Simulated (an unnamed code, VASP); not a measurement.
Sn4O9: VASP beside the unnamed code

```
Sn O
1.0
    -4.82652    0.00000    3.23817
     4.82652    0.00000    3.23817
     0.00000    4.82837   -3.23817
Sn O
4 9
Direct
  0.28971 0.77669 0.52915
  0.76377 0.25760 0.52225
  0.02678 0.99500 0.00366
  0.52665 0.51488 0.02358
  0.87106 0.23856 0.21719
  0.52643 0.81773 0.32609
  0.97510 0.75926 0.21411
  0.45946 0.23687 0.18418
  0.59406 0.74317 0.81302
  0.07819 0.25676 0.81922
  0.02686 0.69067 0.69934
  0.52668 0.20828 0.71677
  0.18278 0.36435 0.40266
```

Alike in both runs: functional PBE; k mesh 3 × 3 × 3; occupations gaussian, width 0.02 eV; no spin polarisation.

The unnamed code relaxed the structure, and its values are those at the end. VASP's run is a single point on that final structure, the one shown.

|  | VASP | unnamed code |
| --- | --- | --- |
| version | VASP 6.6.1 | unnamed code |
| potentials or method | VASP PAW PBE potentials, release 64 (Sn_d, O_h) | scalar-relativistic, plane waves, PAW |
| plane-wave cutoff (eV) | 1000 | 420 |
| valence electrons in the cell | 110 | 110 |

|  | VASP | unnamed code | unnamed code less VASP |
| --- | --- | --- | --- |
| gap on the k mesh at the Fermi level (eV) | 0.69 | 0.70 | +0.004 |
| least direct gap on the mesh (eV) | 1.22 | 1.22 | +0.003 |
| rms of the force components (eV/Å) | 0.013 | 0.004 | -0.0090 |

The k mesh is coarse, so the values compare programs but aren't converged.

Run times:

- unnamed code: 76 s of wall time on 4 threads of an Intel Xeon at 2.7 GHz, started by `dft run input.yaml --threads 4 --pin off --max-ram 10240MiB --backend cpu --events-out ev --progress --plain --runs-dir out`.

Each run was timed once on a host shared with other jobs, which can slow it. The unnamed code's time covers its whole relaxation, of 11 steps. The unnamed code was a development build. These times show the scale of the cost.
